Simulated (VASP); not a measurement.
# C (P6_3/mmc) in VASP: relaxation of cell and atoms with PBEsol

Aim: the relaxation of cell and atoms of C with PBEsol.

Program: VASP 6.6.1. These are calculated values, not measurements. Logs are shortened: lines on timing, memory, paths and dates and some standing lists are left out, and cuts for length are marked.

## (1) The cell of the first run

Symmetry: P6_3/mmc, No. 194, hexagonal system. Conventional cell: a = 1.516 Å, b = 1.516 Å, c = 3.563 Å, α = 90.00°, β = 90.00°, γ = 120.00°. C (site symmetry -6m2) has 12 C at 1.52 to 1.98 Å within 2.0 Å.

## (2) Relaxation of cell and atoms, PBEsol, target pressure 390 GPa, at which the enthalpy is minimised

The input, INCAR:

```
SYSTEM = C
  ALGO = Normal
  EDIFF = 1E-7
  EDIFFG = -0.005
  ENCUT = 600
  GGA = PS
  GGA_COMPAT = .FALSE.
  IBRION = 2
  ISIF = 3
  ISMEAR = -1
  LASPH = .TRUE.
  LCHARG = .FALSE.
  LREAL = .FALSE.
  LWAVE = .FALSE.
  NELM = 120
  NELMIN = 4
  NSW = 32
  PREC = Accurate
  PSTRESS = 3900.0
  SIGMA = 0.08
```

The input, KPOINTS:

```
k-points
0
G
  26 26 14
  0 0 0
```

The input, POSCAR:

```
C
1.0
    1.5155382236      0.0000000000      0.0000000000
   -0.7577691118      1.3124946020      0.0000000000
    0.0000000000      0.0000000000      3.5634646379
C
2
Direct
    0.3333333333      0.6666666667      0.2500000000
    0.6666666667      0.3333333333      0.7500000000
```

Potentials or basis: VASP PAW PBE potentials, release 64 (C).

The run is started by

```bash
$ cat potpaw_PBE.64/C/POTCAR > POTCAR
$ mpirun -np 1 vasp_std > vasp.out
```

OUTCAR:

```text
SYSTEM = C
   EDIFF = 1E-7
   EDIFFG = -0.005
   ENCUT = 600
   GGA = PS
   IBRION = 2
   ISIF = 3
   ISMEAR = -1
   LASPH = .TRUE.
   LREAL = .FALSE.
   NELM = 120
   NELMIN = 4
   NSW = 32
   PREC = Accurate
   PSTRESS = 3900.0

 ion  position               nearest neighbor table
   1  0.333  0.667  0.250-   2 1.98   2 1.98   2 1.98   2 1.98   2 1.98   2 1.98
   2  0.667  0.333  0.750-   1 1.98   1 1.98   1 1.98   1 1.98   1 1.98   1 1.98

  LATTYP: Found a hexagonal cell.
 ALAT       =     1.5155382236
 C/A-ratio  =     2.3512865478

  Lattice vectors:

 A1 = (   1.5155382236,   0.0000000000,   0.0000000000)
 A2 = (  -0.7577691118,   1.3124946020,   0.0000000000)
 A3 = (   0.0000000000,   0.0000000000,   3.5634646379)

Analysis of symmetry for initial positions (statically):
=====================================================================
 Subroutine PRICEL returns:
 Original cell was already a primitive cell.

 Routine SETGRP: Setting up the symmetry group for a
 hexagonal supercell.

 Subroutine GETGRP returns: Found 24 space group operations
 (whereof 12 operations were pure point group operations)
 out of a pool of 24 trial point group operations.

The static configuration has the point symmetry D_3d.
 The point group associated with its full space group is D_6h.

Analysis of symmetry for dynamics (positions and initial velocities):
=====================================================================
 Subroutine PRICEL returns:
 Original cell was already a primitive cell.

 Routine SETGRP: Setting up the symmetry group for a
 hexagonal supercell.

 Subroutine GETGRP returns: Found 24 space group operations
 (whereof 12 operations were pure point group operations)
 out of a pool of 24 trial point group operations.

The dynamic configuration has the point symmetry D_3d.
 The point group associated with its full space group is D_6h.

 Subroutine INISYM returns: Found 24 space group operations
 (whereof 12 operations are pure point group operations),
 and found     1 'primitive' translations

----------------------------------------------------------------------------------------

                                     Primitive cell

  volume of cell :       7.0882

  direct lattice vectors                    reciprocal lattice vectors
     1.515538224  0.000000000  0.000000000     0.659831593  0.380953948  0.000000000
    -0.757769112  1.312494602  0.000000000     0.000000000  0.761907895  0.000000000
[... 99 lines left out ...]
   EFERMI =   0.00;   METHOD = LEGACY
   ISMEAR =    -1;   SIGMA  =   0.08  broadening in eV -4-tet -1-fermi 0-gaus
   EFERMI_NEDOS =   21; number of points for ismear=-14 and -15
   IALGO  =     38    algorithm
   IMIX   =      4    mixing-type and parameters
     AMIX     =   0.40;   BMIX     =  1.00
     AMIX_MAG =   1.60;   BMIX_MAG =  1.00
  volume/ion in A,a.u.               =       3.54        23.92
  Fermi-wavevector in a.u.,A,eV,Ry     =   1.704482  3.221005 39.528468  2.905260
  Thomas-Fermi vector in A             =   2.783878
   LORBIT       =      0    0 simple, 1 ext, 2 COOP (PROOUT), +10 PAW based schemes
   GGA     = PS    functional components
   LHFCALC =     F    Hartree Fock is set to
   AEXX    =    0.0000 exact exchange contribution
   IVDW    =     0    specifies the selected vdW correction
   LEPSILON=     F    determine dielectric tensor
   LRPA    =     F    only Hartree local field effects (RPA)
 conjugate gradient relaxation of ions
 non-spin polarized calculation
  energy-cutoff  :      600.00
  volume of cell :        7.09
 maximum number of plane-waves:       250
 NGX is ok and might be reduce to    12

--------------------------------------- Ionic step        1  -------------------------------------------

 number of electron       7.9999998 magnetization

 Free energy of the ion-electron system (eV)
  ---------------------------------------------------
  ext. energy  EPLUGINS =         0.00000000
  ---------------------------------------------------
  free energy    TOTEN  =        -6.65514122 eV

  energy without entropy =       -6.64847164  energy(sigma->0) =       -6.65180643

------------------------ aborting loop because EDIFF is reached ----------------------------------------

  FORCE on cell =-STRESS in cart. coord.  units (eV):
  Direction    XX          YY          ZZ          XY          YZ          ZX
  --------------------------------------------------------------------------------------
  -------------------------------------------------------------------------------------
  Total       17.3303572     17.3303572     17.2868063      0.0000000      0.0000000     -0.0000000
  in kB     3917.2493993   3917.2493990   3907.4054132      0.0000000      0.0000000     -0.0000000
  external PRESSURE =      13.9680705 kB  Pullay stress =    3900.0000000 kB
[... 101 lines left out ...]
--------------------------------------- Ionic step        4  -------------------------------------------

 number of electron       7.9999998 magnetization

 Free energy of the ion-electron system (eV)
  ---------------------------------------------------
  ext. energy  EPLUGINS =         0.00000000
  ---------------------------------------------------
  free energy    TOTEN  =        -6.66962065 eV

  energy without entropy =       -6.66294698  energy(sigma->0) =       -6.66628382

 E-fermi :  20.7115     XC(G=0): -16.3098

 val. band max:       20.6946914961   @ k =   0.3846   0.1923   0.2143
 cond. band min:      20.7173351540   @ k =   0.0385  -0.0000   0.0000
 fundamental gap:      0.0226436580
 Fermi energy:        20.7114501082

 k-point     1 :       0.0000    0.0000    0.0000
  band No.  band energies     occupation
      1     -11.2229      2.00000
      2      -2.7675      2.00000
      3      -0.3159      2.00000
      4      20.6174      1.52855
      5      37.8900      0.00000
      6      42.4792      0.00000
      7      42.4792      0.00000
      8      43.3083      0.00000
[... 243 lines left out ...]
 k-point    24 :       0.3846    0.0385    0.0000
  band No.  band energies     occupation
      1      -0.9154      2.00000
      2       4.2663      2.00000
      3      12.8249      2.00000
      4      16.4419      2.00000
      5      21.2785      0.00167
      6      25.5862      0.00000
      7      32.0688      0.00000
      8      34.5251      0.00000

 [... further k-points ...]

------------------------ aborting loop because EDIFF is reached ----------------------------------------

  FORCE on cell =-STRESS in cart. coord.  units (eV):
  Direction    XX          YY          ZZ          XY          YZ          ZX
  --------------------------------------------------------------------------------------
  -------------------------------------------------------------------------------------
  Total       17.2686185     17.2686184     17.2685656      0.0000000     -0.0000000      0.0000000
  in kB     3900.0290293   3900.0290288   3900.0170878      0.0000000     -0.0000000      0.0000000
  external PRESSURE =       0.0250486 kB  Pullay stress =    3900.0000000 kB
[... 21 lines left out ...]
  energy  without entropy=       -6.6629469822  energy(sigma->0) =       -6.66628382

  enthalpy is  TOTEN    =        10.5988692631 eV   P V=       17.2684899149

 reached required accuracy - stopping structural energy minimisation
```

OSZICAR:

```text
N       E                     dE             d eps       ncg     rms          rms(c)
DAV:   1     0.876572574266E+01    0.87657E+01   -0.58010E+03  9624   0.113E+03
DAV:   2    -0.686762499328E+01   -0.15633E+02   -0.14852E+02 13440   0.112E+02
DAV:   3    -0.693174146660E+01   -0.64116E-01   -0.63929E-01  9296   0.909E+00
DAV:   4    -0.693180589257E+01   -0.64426E-04   -0.64425E-04 11112   0.212E-01
[... 21 lines left out ...]
       N       E                     dE             d eps       ncg     rms          rms(c)
DAV:   1    -0.666962325403E+01    0.16044E-02   -0.18222E-04  9136   0.132E-01    0.883E-03
DAV:   2    -0.666962139062E+01    0.18634E-05   -0.27606E-06  9208   0.187E-02    0.467E-03
DAV:   3    -0.666962065308E+01    0.73754E-06   -0.17488E-06  9136   0.119E-02    0.540E-04
DAV:   4    -0.666962065182E+01    0.12554E-08   -0.17611E-08  4592   0.177E-03
   4 F= 0.10598869E+02 E0= 0.10602206E+02  d E =-.174025E-05
```

Run time: 45 s. Hardware: 1 thread of Intel Xeon 8481C, shared host; peak memory 0.14 GiB.

What came out:

| Quantity | Value |
| --- | --- |
| Free energy | -6.6696 eV |
| Relaxed volume | 3.55 Å³/atom |
| Relaxed cell | a = 1.516 Å, b = 1.516 Å, c = 3.563 Å, α = 90.00°, β = 90.00°, γ = 120.00° |
| Space group after relaxing (to 0.1 Å) | P6_3/mmc (No. 194) |
| Energy change on relaxing (the run minimises the enthalpy) | -7.2 meV/atom |
| Ionic steps | 4 |
| Pressure after relaxing | 390.0 GPa |
| Band gap on the k mesh | zero (bands 4 and 5 overlap by 8.58 eV) |

Step by step:
| step | energy change (eV) | largest force (eV/Å) | pressure (GPa) | volume (Å³) |
| --- | --- | --- | --- | --- |
| 1 | 0.0000 | 0.0000 | 391.40 | 7.09 |
| 2 | -0.0768 | 0.0000 | 384.47 | 7.12 |
| 3 | -0.0161 | 0.0000 | 389.95 | 7.09 |
| 4 | -0.0145 | 0.0000 | 390.00 | 7.09 |

Final structure:
```
C
1.0
     1.51623    0.00000    0.00000
    -0.75811    1.31309    0.00000
     0.00000    0.00000    3.56320
C
2
Direct
  0.33333 0.66667 0.25000
  0.66667 0.33333 0.75000
```

Levels at points of the mesh, in eV from the Fermi level:
```tsv
k point	band 2	band 3	band 4	band 5	band 6	band 7
(0.00, 0.00, 0.00)	-23.48	-21.03	-0.09	17.18	21.77	21.77
(0.50, 0.00, 0.00)	-16.46	-6.88	-3.36	-2.41	1.09	11.22
(0.00, 0.00, 0.50)	-29.55	-10.54	-10.54	22.18	22.18	22.18
(0.50, 0.00, 0.50)	-17.34	-7.19	-7.19	3.07	3.07	12.34
```

Caveat: the cell is relaxed towards a set pressure, so the run minimises the enthalpy, not the energy; the PAW data sets were made with another functional, which shifts forces and pressure a little.

The gap in the log of VASP goes by the Fermi energy; the results here count the filled bands.